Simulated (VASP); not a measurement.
Mg3TiN3, 7 atoms in the cell. The structure is orthorhombic, space group Immm (No. 71). Conventional cell: a = 4.074 Å, b = 6.389 Å, c = 7.649 Å, α = 90.00°, β = 90.00°, γ = 90.00°. Within 3.2 Å of Mg (site symmetry mmm) lie 6 N at 2.37 to 3.19 Å and 4 Mg at 2.70 Å. Within 2.7 Å of Mg (site symmetry mm2) lie 3 N at 2.06 to 2.15 Å and 2 Mg at 2.70 Å. Ti (site symmetry mmm) has 4 N at 1.98 to 2.04 Å within 2.6 Å. N (site symmetry m2m) has 1 Ti at 1.98 Å and 4 Mg at 2.15 to 2.37 Å and 1 N at 2.44 Å within 2.6 Å. Within 2.7 Å of N (site symmetry mmm) lie 2 Ti at 2.04 Å and 2 Mg at 2.06 Å. The cell was generated, and may not be a known phase.

- Program: VASP 6.6.1
- Task: single point
- Functional: PBE
- Potentials or basis: VASP PAW PBE potentials, release 64 (Mg, Ti_sv, N)
- Cutoff: 600 eV
- k mesh: 3 × 3 × 3
- Occupations: gaussian, width 0.15 eV
- Spin: collinear spin
- Starting moments: [0.0, 0.0, 0.0, 1.0, 0.0, 0.0, 0.0] μB
- Dipole correction: no
- Further INCAR settings: ALGO = Normal; EDIFF = 1e-06; NBANDS = 30

Potentials or basis: VASP PAW PBE potentials, release 64 (Mg, Ti_sv, N).

Run with:

```sh
$ cat potpaw_PBE.64/Mg/POTCAR potpaw_PBE.64/Ti_sv/POTCAR potpaw_PBE.64/N/POTCAR > POTCAR
$ mpirun -np 1 vasp_std > vasp.out
```

Hardware: 1 thread of AMD EPYC 9R45 96-Core Processor (Zen 5) (shared host).

Question: How long does it take, and how much memory?

Answer: Wall time 76 s on 1 thread of AMD EPYC 9R45 96-Core Processor (Zen 5), on a shared host, peak memory 0.39 GiB. Counts: scf iterations 18, k points 8.
